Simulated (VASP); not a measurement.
# Sr (Im-3m) in VASP: a series of runs, part 2 of 2

VASP 6.6.1. The steps go on from the part before.

## 3. Single point, PBE

File INCAR:

```
PREC     = Accurate       # precision mode
ENCUT    = 520            # plane-wave cutoff, eV
EDIFF    = 1E-6           # SCF threshold, eV
ISMEAR   = -1             # smearing method
SIGMA    = 0.05           # smearing width, eV
LREAL    = F              # projectors in reciprocal space
LASPH    = T              # aspherical terms in the spheres
NELM     = 60             # most SCF steps
ALGO     = Normal         # electronic algorithm
ISIF     = 2              # what is computed and relaxed
LWAVE    = F              # write WAVECAR
LCHARG   = T              # write CHGCAR
GGA      = PE             # functional
LELF     = T              # ELF
LVHAR    = T            
NBANDS   = 11             # bands
```

File KPOINTS:

```
Automatic mesh
0
Gamma
  14 14 14
```

File POSCAR:

```
Sr
1.0
   -2.4250000000      2.4250000000      2.4250000000
    2.4250000000     -2.4250000000      2.4250000000
    2.4250000000      2.4250000000     -2.4250000000
Sr
1
Direct
    0.0000000000      0.0000000000      0.0000000000
```

Potentials or basis: VASP PAW PBE potentials, release 64 (Sr_sv).

The run is started by

```console
$ cat potpaw_PBE.64/Sr_sv/POTCAR > POTCAR
$ mpirun -np 1 vasp_std > vasp.out
```

OUTCAR:

```text
PREC = Accurate
   ENCUT = 520
   EDIFF = 1E-6
   ISMEAR = -1
   LREAL = F
   LASPH = T
   NELM = 60
   ISIF = 2
   GGA = PE

 ion  position               nearest neighbor table
   1  0.000  0.000  0.000-

  LATTYP: Found a body centered cubic cell.
 ALAT       =     4.8500000000

  Lattice vectors:

 A1 = (  -2.4250000000,   2.4250000000,   2.4250000000)
 A2 = (   2.4250000000,  -2.4250000000,   2.4250000000)
 A3 = (   2.4250000000,   2.4250000000,  -2.4250000000)

Analysis of symmetry for initial positions (statically):
=====================================================================
 Subroutine PRICEL returns:
 Original cell was already a primitive cell.

 Routine SETGRP: Setting up the symmetry group for a
 body centered cubic supercell.

 Subroutine GETGRP returns: Found 48 space group operations
 (whereof 48 operations were pure point group operations)
 out of a pool of 48 trial point group operations.

The static configuration has the point symmetry O_h .

Analysis of symmetry for dynamics (positions and initial velocities):
=====================================================================
 Subroutine PRICEL returns:
 Original cell was already a primitive cell.

 Routine SETGRP: Setting up the symmetry group for a
 body centered cubic supercell.

 Subroutine GETGRP returns: Found 48 space group operations
 (whereof 48 operations were pure point group operations)
 out of a pool of 48 trial point group operations.

The dynamic configuration has the point symmetry O_h .

 Subroutine INISYM returns: Found 48 space group operations
 (whereof 48 operations are pure point group operations),
 and found     1 'primitive' translations

----------------------------------------------------------------------------------------

                                     Primitive cell

  volume of cell :      57.0421

  direct lattice vectors                    reciprocal lattice vectors
    -2.425000000  2.425000000  2.425000000     0.000000000  0.206185567  0.206185567
     2.425000000 -2.425000000  2.425000000     0.206185567  0.000000000  0.206185567
     2.425000000  2.425000000 -2.425000000     0.206185567  0.206185567  0.000000000

  length of vectors
     4.200223208  4.200223208  4.200223208     0.291590425  0.291590425  0.291590425

  position of ions in fractional coordinates (direct lattice)
     0.000000000  0.000000000  0.000000000

  ion indices of the primitive-cell ions
   primitive index   ion index
                 1           1

----------------------------------------------------------------------------------------

 KPOINTS: Automatic mesh

Automatic generation of k-mesh.
 Grid dimensions read from file:
 generate k-points for:   14   14   14

 Generating k-lattice:

  Cartesian coordinates                     Fractional coordinates (reciprocal lattice)
     0.000000000  0.014727541  0.014727541     0.071428571  0.000000000  0.000000000
     0.014727541  0.000000000  0.014727541     0.000000000  0.071428571  0.000000000
     0.014727541  0.014727541  0.000000000     0.000000000  0.000000000  0.071428571

  Length of vectors
     0.020827888  0.020827888  0.020827888

  Shift w.r.t. Gamma in fractional coordinates (k-lattice)
     0.000000000  0.000000000  0.000000000

 Subroutine IBZKPT returns following result:
 ===========================================

 Found    104 irreducible k-points:

 Following reciprocal coordinates:
            Coordinates               Weight
  0.000000  0.000000  0.000000      1.000000
  0.071429  0.000000  0.000000     12.000000
  0.142857  0.000000  0.000000     12.000000
  0.214286  0.000000  0.000000     12.000000
  0.285714  0.000000  0.000000     12.000000
  0.357143  0.000000  0.000000     12.000000
[... 16 lines left out ...]
  0.285714  0.285714  0.000000     24.000000
  0.357143  0.285714  0.000000     24.000000
 [... further k-points ...]
   k-points           NKPTS =    104   k-points in BZ     NKDIM =    104   number of bands    NBANDS=     11
   number of dos      NEDOS =    301   number of ions     NIONS =      1
   total plane-waves  NPLWV =  32768
   dimension x,y,z NGX =    32 NGY =   32 NGZ =   32
   dimension x,y,z NGXF=    64 NGYF=   64 NGZF=   64
   ions per type =               1
   NGX,Y,Z   is equivalent  to a cutoff of  12.67, 12.67, 12.67 a.u.
   NGXF,Y,Z  is equivalent  to a cutoff of  25.33, 25.33, 25.33 a.u.
 SYSTEM =  unknown system
   PREC   = accura    normal or accurate (medium, high low for compatibility)
   ISTART =      0    job   : 0-new  1-cont  2-samecut
   ICHARG =      2    charge: 1-file 2-atom 10-const
   ISPIN  =      1    spin polarized calculation?
   LNONCOLLINEAR =      F non collinear calculations
   LSORBIT =      F    spin-orbit coupling
   LASPH  =      T    aspherical Exc in radial PAW
   ENCUT  =  520.0 eV  38.22 Ry    6.18 a.u.   7.81  7.81  7.81*2*pi/ulx,y,z
   NELM   =     60;   NELMIN=  2; NELMDL= -5     # of ELM steps
   EDIFF  = 0.1E-05   stopping-criterion for ELM
   LREAL  =      F    real-space projection
   EDIFFG = 0.1E-04   stopping-criterion for IOM
   NSW    =      0    number of steps for IOM
   IBRION =     -1    ionic relax: 0-MD 1-quasi-New 2-CG
   NFREE  =      0    steps in history (QN), initial steepest desc. (CG)
   ISIF   =      2    stress and relaxation
   ISYM   =      2    0-nonsym 1-usesym 2-fastsym
   POTIM  = 0.5000    time-step for ionic-motion
   TEBEG  =    0.0;   TEEND  =   0.0 temperature during run
   PSTRESS=    0.0 pullay stress
   NELECT =      10.0000    total number of electrons
   NUPDOWN=      -1.0000    fix difference up-down
   EMIN   =  10.00;   EMAX   =-10.00  energy-range for DOS
   EFERMI =   0.00;   METHOD = LEGACY
   ISMEAR =    -1;   SIGMA  =   0.05  broadening in eV -4-tet -1-fermi 0-gaus
   EFERMI_NEDOS =   21; number of points for ismear=-14 and -15
   IALGO  =     38    algorithm
   IMIX   =      4    mixing-type and parameters
     AMIX     =   0.40;   BMIX     =  1.00
     AMIX_MAG =   1.60;   BMIX_MAG =  1.00
  volume/ion in A,a.u.               =      57.04       384.94
  Fermi-wavevector in a.u.,A,eV,Ry     =   0.916241  1.731445 11.422060  0.839498
  Thomas-Fermi vector in A             =   2.041074
   LORBIT       =      0    0 simple, 1 ext, 2 COOP (PROOUT), +10 PAW based schemes
   GGA     = PE    functional components
   LHFCALC =     F    Hartree Fock is set to
   AEXX    =    0.0000 exact exchange contribution
   IVDW    =     0    specifies the selected vdW correction
   LEPSILON=     F    determine dielectric tensor
   LRPA    =     F    only Hartree local field effects (RPA)
 non-spin polarized calculation
  energy-cutoff  :      520.00
  volume of cell :       57.04
 maximum number of plane-waves:      1566
   NGX = 15   NGY = 15   NGZ = 15

 number of electron      10.0000000 magnetization

 Free energy of the ion-electron system (eV)
  ---------------------------------------------------
  ext. energy  EPLUGINS =         0.00000000
  ---------------------------------------------------
  free energy    TOTEN  =        -1.63092903 eV

  energy without entropy =       -1.62018343  energy(sigma->0) =       -1.62555623

 E-fermi :   1.4765     XC(G=0):  -7.2386

 val. band max:        1.4536659663   @ k =   0.5000   0.5000   0.2857
 cond. band min:       1.4786837972   @ k =   0.5000   0.5000   0.3571
 fundamental gap:      0.0250178309
 Fermi energy:         1.4765305465

 k-point     1 :       0.0000    0.0000    0.0000
  band No.  band energies     occupation
      1     -35.2259      2.00000
      2     -17.1177      2.00000
      3     -17.1177      2.00000
      4     -17.1177      2.00000
      5      -2.1219      2.00000
      6       3.7930      0.00000
      7       3.7930      0.00000
      8       3.7930      0.00000
      9       5.0721      0.00000
     10       5.0721      0.00000
     11       9.4015      0.00000

 k-point     2 :       0.0714    0.0000    0.0000
  band No.  band energies     occupation
      1     -35.2252      2.00000
      2     -17.1265      2.00000
      3     -17.1206      2.00000
      4     -17.1177      2.00000
      5      -2.0378      2.00000
      6       3.7174      0.00000
      7       3.7422      0.00000
      8       3.8736      0.00000
      9       4.9566      0.00000
     10       5.0675      0.00000
     11       9.4891      0.00000
[... 295 lines left out ...]
 k-point    24 :       0.3571    0.2857    0.0000
  band No.  band energies     occupation
      1     -35.2116      2.00000
      2     -17.2500      2.00000
      3     -17.2235      2.00000
      4     -17.1391      2.00000
      5       1.4121      1.56781
      6       1.6379      0.07631
      7       1.9694      0.00010
      8       5.0505      0.00000
      9       5.3483      0.00000
     10       5.6018      0.00000
     11       7.3471      0.00000

 [... further k-points ...]
[... 5 lines left out ...]
  --------------------------------------------------------------------------------------
  -------------------------------------------------------------------------------------
  Total       -0.2040549     -0.2040549     -0.2040549      0.0000000      0.0000000     -0.0000000
  in kB       -5.7314207     -5.7314207     -5.7314207      0.0000000      0.0000000     -0.0000000
  external PRESSURE =      -5.7314207 kB  Pullay stress =       0.0000000 kB

 VOLUME and BASIS-vectors are now :
 -----------------------------------------------------------------------------
  energy-cutoff  :      520.00
  volume of cell :       57.04
      direct lattice vectors                 reciprocal lattice vectors
    -2.425000000  2.425000000  2.425000000     0.000000000  0.206185567  0.206185567
     2.425000000 -2.425000000  2.425000000     0.206185567  0.000000000  0.206185567
     2.425000000  2.425000000 -2.425000000     0.206185567  0.206185567  0.000000000

 POSITION                                       TOTAL-FORCE (eV/Angst)
 -----------------------------------------------------------------------------------
      0.00000      0.00000      0.00000         0.000000      0.000000      0.000000
 -----------------------------------------------------------------------------------
    total drift:                               -0.000000      0.000000     -0.000000

  FREE ENERGIE OF THE ION-ELECTRON SYSTEM (eV)
  ---------------------------------------------------
  free  energy   TOTEN  =        -1.6309290341 eV

  energy  without entropy=       -1.6201834288  energy(sigma->0) =       -1.62555623
```

Wall time 31 s (1 thread of Intel Xeon Platinum 8259CL at 2.50GHz (Skylake/Cascade Lake), shared host); peak memory 0.21 GiB.

What came out:

```yaml
Free_energy: -1.6309 eV
Pressure: -0.6 GPa
Band_gap_on_the_k_mesh: zero (bands 5 and 6 overlap by 0.35 eV)
```

The gap in the log of VASP goes by the Fermi energy; the results here count the filled bands.